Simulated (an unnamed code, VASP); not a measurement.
**One calculation of SnO2, two programs**

```xyz
6
Lattice="4.7880 0.0000 0.0000 0.0000 4.8666 0.0000 0.0000 0.0000 3.2409" Properties=species:S:1:pos:R:3 pbc="T T T"
Sn    2.3940    2.4333    1.6204
Sn    0.0000    0.0000    0.0000
O     1.3974    1.5624    0.0000
O     3.7914    0.8709    1.6204
O     0.9966    3.9957    1.6204
O     3.3906    3.3042    0.0000
```

Alike in both runs: task relaxation of cell and atoms; functional PBEsol; dispersion D3(BJ); k mesh 6 × 4 × 6; no spin polarisation.

|  | VASP | unnamed code |
| --- | --- | --- |
| version | VASP 6.6.1 | unnamed code |
| potentials or method | VASP PAW PBE potentials, release 64 (Sn_d, O), cutoff 600 eV | plane waves, PAW |
| occupations | gaussian, width 0.01 eV | fixed |
| valence electrons in the cell | 52 | 52 |

The unnamed code gave:

* relaxed volume (Å³/atom): 12.02
* relaxed length of the cell vector where the two differ most in proportion (Å): 3.204

Q: What did VASP give for the same quantities?

A: Relaxed volume (Å³/atom): 12.04; relaxed length of the cell vector where the two differ most in proportion (Å): 3.207.

VASP's potentials were made for PBE, not for PBEsol. The unnamed code's warnings: stress scf threshold loose.
